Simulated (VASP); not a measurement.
The system is Co.

```
CELL_PARAMETERS angstrom
2.50710 0.00000 0.00000
-1.25355 2.17121 0.00000
0.00000 0.00000 4.06860
ATOMIC_POSITIONS crystal
Co 0.33333 0.66667 0.25000
Co 0.66667 0.33333 0.75000
```

```yaml
Program: VASP 6.6.1
Task: relaxation of cell and atoms
Functional: r2SCAN
Potentials_or_basis: VASP PAW PBE potentials, release 64 (Co)
Cutoff: 600 eV
k_mesh: 14 × 14 × 8
Occupations: fermi-dirac, width 0.1 eV
Spin: no spin polarisation
```

At the start: pressure -22.5 GPa; volume 11.07 Å³/atom.

Task: Where does the relaxation end?

Result: Over 8 steps the energy falls by 84.8 meV/atom and the volume is 9.98 Å³/atom (-9.9 %); space group P6_3/mmc (No. 194, to 0.05 Å).

The path:
| step | energy change (eV) | largest force (eV/Å) | pressure (GPa) | volume (Å³) |
| --- | --- | --- | --- | --- |
| 1 | 0.0000 | 0.0000 | -22.47 | 22.15 |
| 2 | 0.1628 | 0.0000 | 49.59 | 17.53 |
| 3 | -0.1692 | 0.0000 | -0.85 | 20.03 |
| 4 | -0.1694 | 0.0000 | -0.14 | 19.98 |
| 5 | -0.1694 | 0.0000 | 0.45 | 19.94 |
| 6 | -0.1695 | 0.0000 | -0.54 | 20.01 |
| 7 | -0.1695 | 0.0000 | -0.25 | 19.99 |
| 8 | -0.1696 | 0.0000 | 0.07 | 19.96 |

Final structure:
```
Co
1.0
     2.42763    0.00000    0.00000
    -1.21381    2.10239    0.00000
     0.00000    0.00000    3.91173
Co
2
Direct
  0.33333 0.66667 0.25000
  0.66667 0.33333 0.75000
```

Caveat: the PAW data sets were made with another functional, which shifts forces and pressure a little; the run has no spin polarisation.

Time and hardware: the r2SCAN cell relaxation behind this (2 atoms in its input) needed 13 min of wall time on one MPI rank of Intel Xeon 6975P-C. Launch command: `mpirun -np 1 vasp_std > vasp.out`. The host was shared, so the time is rough.
